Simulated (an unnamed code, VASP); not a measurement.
MgSe in VASP and in the unnamed code

```
Mg Se
1.0
     0.00000    2.97500    2.97500
     2.97500    0.00000    2.97500
     2.97500    2.97500    0.00000
Mg Se
1 1
Direct
  0.00000 0.00000 0.00000
  0.25000 0.25000 0.25000
```

Alike in both runs: task single point; functional PBEsol; k mesh 8 × 8 × 8; occupations gaussian, width 0.02 eV; no spin polarisation.

```csv
,VASP,unnamed code
version,VASP 6.6.1,unnamed code
potentials or method,"VASP PAW PBE potentials, release 64 (Mg, Se), cutoff 600 eV","scalar-relativistic, plane waves, PAW"
valence electrons in the cell,8,26
```

```tsv
	VASP	unnamed code	unnamed code less VASP
gap on the k mesh at the Fermi level (eV)	2.49	2.49	-0.002
least direct gap on the mesh (eV)	2.49	2.49	-0.002
pressure (GPa)	-0.3	-0.3	0.00
```

VASP's potentials were made for PBE, not for PBEsol, and the unnamed code warns of the same on its side. With one functional, cell and mesh, what is left measures potentials, basis and numerics. VASP's potentials hold 8 valence electrons a cell and the unnamed code's 26, so a difference there can come from the potentials and not from the codes.

Time and hardware:

|  | VASP | unnamed code |
| --- | --- | --- |
| wall time | not given | 1.1 s |
| run on | 1 core | 4 threads |
| processor | AMD EPYC 7R43 (Zen 3) | Intel Xeon Platinum 8488C (Sapphire Rapids) |
| launch command | `mpirun -np 1 vasp_std > vasp.out` | `dft run input.yaml --threads 4 --pin off --max-ram 10240MiB --backend cpu --events-out ev --progress --plain --runs-dir out` |

Each run was timed once on a host shared with other jobs, which can slow it. A time includes anything else that the run computed. The unnamed code was a development build.
